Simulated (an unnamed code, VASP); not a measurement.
Two plane-wave programs on Ti2O3

```
CELL_PARAMETERS angstrom
4.77726 0.00000 0.00000
-2.38863 4.13723 0.00000
0.00000 -2.75815 4.40445
ATOMIC_POSITIONS crystal
Ti 0.34550 0.69100 0.03650
Ti 0.15450 0.30900 0.46350
Ti 0.65450 0.30900 0.96350
Ti 0.84550 0.69100 0.53650
O 0.56610 0.50000 0.75000
O 0.25000 0.81610 0.75000
O 0.93390 0.18390 0.75000
O 0.43390 0.50000 0.25000
O 0.75000 0.18390 0.25000
O 0.06610 0.81610 0.25000
```

Alike in both runs: task single point; functional PBEsol; k mesh 7 × 7 × 7; occupations fermi-dirac, width 0.0386 eV; no spin polarisation.

```csv
,VASP,unnamed code
version,VASP 6.6.1,unnamed code
potentials or method,"VASP PAW PBE potentials, release 64 (Ti_sv, O)",PAW plane waves
plane-wave cutoff (eV),520,420
valence electrons in the cell,84,84
```

|  | VASP | unnamed code | unnamed code less VASP |
| --- | --- | --- | --- |
| rms of the force components (eV/Å) | 0.059 | 0.050 | -0.0091 |

VASP's potentials were made for PBE, not for PBEsol. Atom by atom the forces differ by 0.011 eV/Å (rms over components). The functional is the same, so the differences come from potentials, cutoffs and numerics. The unnamed code's warnings: structure snapped to symmetry.
